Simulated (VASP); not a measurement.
**SiNi: electric field gradients with PBE**

SiNi:

```
CELL_PARAMETERS angstrom
2.98571 0.00000 0.00000
0.00000 3.22926 0.00000
0.00000 0.00000 4.63427
ATOMIC_POSITIONS crystal
Si 0.50000 0.50000 0.84230
Si 0.00000 0.00000 0.15770
Ni 0.50000 0.50000 0.34422
Ni 0.00000 0.00000 0.65578
```

```json
{
 "Program": "VASP 6.6.1",
 "Task": "electric field gradients",
 "Functional": "PBE",
 "Potentials or basis": "VASP PAW PBE potentials, release 64 (Si, Ni)",
 "Cutoff": "520 eV",
 "k mesh": "11 × 10 × 7",
 "Occupations": "fermi-dirac, width 0.05 eV",
 "Spin": "collinear spin, ferromagnetic start",
 "Starting moments": "[0.0, 0.0, 1.5, 1.5] μB",
 "Dipole correction": "no",
 "Further INCAR settings": "ALGO = Normal; EDIFF = 1e-08; NBANDS = 26"
}
```

| Item | Value |
| --- | --- |
| Pressure | 9.5 GPa |
| Largest force | 0.192 eV/Å |
| Band gap on the k mesh | zero (filled and empty bands overlap) |
| Net moment | 0.00 μB per cell |
| Largest electric field gradient by atom | Si -35.1; Ni -18.5 V/Å² |
| Valence electrons inside the program's atomic spheres | Si 1.63; Ni 9.62 |

Forces on the atoms (eV/Å):
```
Si   0.000  0.000  0.192
Si   0.000  0.000 -0.192
Ni   0.000  0.000 -0.025
Ni   0.000  0.000  0.025
```

Stress tensor (GPa, compression positive):
```
 7.78  0.00  0.00
 0.00  8.61  0.00
 0.00  0.00 12.11
```

Levels at points of the mesh, in eV from the Fermi level:
Spin up:
```tsv
k point	band 12	band 13	band 14	band 15	band 16	band 17
(0.00, 0.00, 0.00)	-2.03	-2.02	-1.10	0.81	3.17	5.22
(0.00, 0.50, 0.00)	-2.31	-2.14	-2.14	1.36	1.36	4.75
```
Spin down:
```tsv
k point	band 10	band 11	band 12	band 13	band 14	band 15	band 16	band 17	band 18	band 19
(0.00, 0.00, 0.00)	-2.69	-2.41	-2.03	-2.02	-1.10	0.81	3.17	5.22	5.58	7.08
(0.00, 0.50, 0.00)	-2.75	-2.31	-2.31	-2.14	-2.14	1.36	1.36	4.75	4.75	7.67
```

Electric field gradients, principal values (V/Å²):
```csv
atom,least,middle,greatest (by size)
1 Si,9.210,25.888,-35.099
2 Si,9.210,25.888,-35.099
3 Ni,8.893,9.589,-18.482
4 Ni,8.893,9.589,-18.482
```

Run time: 2.4 min on 1 thread of Intel(R) Xeon(R) 6975P-C (Granite Rapids), with other jobs on the host, peak memory 0.34 GiB.

Caveat: the cell stands under pressure; the moments typed at the start vanished in this run; without QUAD_EFG the Cq values of the log hold for a quadrupole moment of 1 mb, not for the nuclei.
